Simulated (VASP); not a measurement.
Here is a VASP 6.6.1 calculation.

The input INCAR:

```
ALGO = Fast ; EDIFF = 1E-8
ENCUT = 600 ; GGA = PE
IBRION = 6 ; ISIF = 3
ISMEAR = -1 ; ISPIN = 2
LASPH = True ; LCHARG = False
LMAXMIX = 4 ; LORBIT = 11
LREAL = False ; LWAVE = False
MAGMOM = 2 ; NELM = 150
NFREE = 2 ; NSW = 1
POTIM = 0.015 ; PREC = Accurate
SIGMA = 0.05
```

Contents of KPOINTS:

```
k-points
0
Gamma
  9 9 9
```

File POSCAR:

```
V
1.0
   -1.5143500000      1.5143500000      1.5143500000
    1.5143500000     -1.5143500000      1.5143500000
    1.5143500000      1.5143500000     -1.5143500000
V
1
Direct
    0.0000000000      0.0000000000      0.0000000000
```

Potentials or basis: VASP PAW PBE potentials, release 64 (V_sv).

The run is started by

```sh
$ cat potpaw_PBE.64/V_sv/POTCAR > POTCAR
$ mpirun -np 1 vasp_std > vasp.out
```

Q: Predict the elastic constants C11, C12, C44.

A: 172, 143, -55 GPa.

Q: What does it give for the Voigt bulk modulus?

A: 152 GPa.

Q: Predict the net moment.

A: 0.00 μB per cell.

Clamped-ion elastic tensor (GPa):
```
172 143 143   0   0   0
143 172 143   0   0   0
143 143 172   0   0   0
  0   0   0 -55   0   0
  0   0   0   0 -55   0
  0   0   0   0   0 -55
```

On the elastic constants: the cell is under a tension of 5.3 GPa (a pressure of −5.3 GPa), the mean of the first three numbers on the first "in kB" line of OUTCAR. With IBRION = 6, VASP's tables follow a convention in which the nine constants of the upper-left block (C11, C12, …, C33) lack the cell's pressure, while stability, moduli and sound speeds follow from the slopes of stress against strain, which include it. So 5.3 GPa was taken from those nine, and the others, such as C44, are unchanged. That makes C11 172 GPa in place of 177, and the Voigt bulk modulus 152 GPa in place of 158.

Caveat: the cell is under stress, which shifts elastic constants; the elastic tensor has a negative eigenvalue, so either the cell is unstable as it stands or the mesh is too thin.

Cost: the PBE elastic-constant run behind this took 25 min (wall time) on one MPI rank of AMD EPYC 7R13. The host was shared with other jobs, which can slow a run.
